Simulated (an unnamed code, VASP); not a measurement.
ZrSe6 in VASP and in the unnamed code

The input INCAR:

```
ALGO     = Normal         # electronic algorithm
EDIFF    = 1E-7           # SCF threshold, eV
ENCUT    = 520            # plane-wave cutoff, eV
GGA      = PE             # functional
ISIF     = 2              # what is computed and relaxed
ISMEAR   = 0              # smearing method
ISPIN    = 2              # spin polarisation
LASPH    = T              # aspherical terms in the spheres
LCHARG   = F              # write CHGCAR
LMAXMIX  = 4              # l up to which the mixer works
LORBIT   = 11             # projections on sites
LREAL    = F              # projectors in reciprocal space
LWAVE    = F              # write WAVECAR
MAGMOM   = 1 0 0 0 0 0 0  # initial moments
NBANDS   = 37             # bands
NELM     = 150            # most SCF steps
PREC     = Accurate       # precision mode
SIGMA    = 0.1            # smearing width, eV
```

KPOINTS

```
k-points
0
Gamma
  3 3 6
```

The input POSCAR:

```
ZrSe6
1.0
    8.3893639984      0.0000000000      0.0000000000
   -4.1946819992      7.2654023442      0.0000000000
    0.0000000000      0.0000000000      3.3087045403
Zr Se
1 6
Direct
    0.0000000000      0.0000000000      0.0000000000
    0.3014636171      0.0000000000      0.5000000000
    0.6985363829      0.0000000000      0.5000000000
    0.0000000000      0.3014636171      0.5000000000
    0.0000000000      0.6985363829      0.5000000000
    0.6985363829      0.6985363829      0.5000000000
    0.3014636171      0.3014636171      0.5000000000
```

Input for the unnamed code:

```yaml
crystal:
  lattice:
    - [8.3893639984, 0.0, 0.0]
    - [-4.1946819992, 7.2654023442, 0.0]
    - [0.0, 0.0, 3.3087045403]
  atoms:
    - { symbol: Zr, position: [0.0, 0.0, 0.0], spin: 1.0 }
    - { symbol: Se, position: [0.3014636171, 0.0, 0.5] }
    - { symbol: Se, position: [0.6985363829, 0.0, 0.5] }
    - { symbol: Se, position: [0.0, 0.3014636171, 0.5] }
    - { symbol: Se, position: [0.0, 0.6985363829, 0.5] }
    - { symbol: Se, position: [0.6985363829, 0.6985363829, 0.5] }
    - { symbol: Se, position: [0.3014636171, 0.3014636171, 0.5] }
basis:
  ecutwfc: 420
kpoints:
  mp_grid: { grid: [3, 3, 6] }
hamiltonian:
  xc: pbe
scf:
  occupations: { method: gaussian, width: 0.1 }
  lower_state_search: "off"
output:
  forces: true
  stress: true
  eigenvalues: true
  populations: true
magnetization:
  spin_polarized: true
```

Change from the starting cell: species swapped into the SmC6 type (P6/mmm, No. 191).

Alike in both runs: task single point; functional PBE; k mesh 3 × 3 × 6; occupations gaussian, width 0.1 eV; collinear spin.

|  | VASP | unnamed code |
| --- | --- | --- |
| version | VASP 6.6.1 | unnamed code |
| potentials or method | VASP PAW PBE potentials, release 64 (Zr_sv, Se) | scalar-relativistic, plane waves, PAW |
| plane-wave cutoff (eV) | 520 | 420 |
| valence electrons in the cell | 48 | 108 |

```csv
,VASP,unnamed code,unnamed code less VASP
gap on the k mesh at the Fermi level (eV),none,none,-
pressure (GPa),0.0,0.0,-0.06
"traceless stress, the component that is largest in VASP (GPa)",-0.07,-0.04,+0.021
rms of the force components (eV/Å),0.005,0.002,-0.0026
net moment per atom (μB),0.00,0.00,0.000
```

Atom by atom the forces differ by 0.006 eV/Å (rms over components). A gap of «none» marks a metal or a gap that the smearing closes. VASP's potentials hold 48 valence electrons a cell and the unnamed code's 108, so a difference there can come from the potentials and not from the codes. The unnamed code's warnings: seeded moment not kept.

Cost of the runs:

|  | VASP | unnamed code |
| --- | --- | --- |
| wall time | not given | 63 s |
| run on | 1 core | 1 thread |
| processor | Intel Xeon 6975P-C (Granite Rapids) | Arm Neoverse V1 |
| launch command | `mpirun -np 1 vasp_std > vasp.out` | `dft run input.yaml --threads 1 --pin off --max-ram 2048MiB --backend cpu --events-out ev --progress --plain --runs-dir out` |

Each run was timed once on a host shared with other jobs, which can slow it. A time includes anything else that the run computed. The unnamed code was a development build.
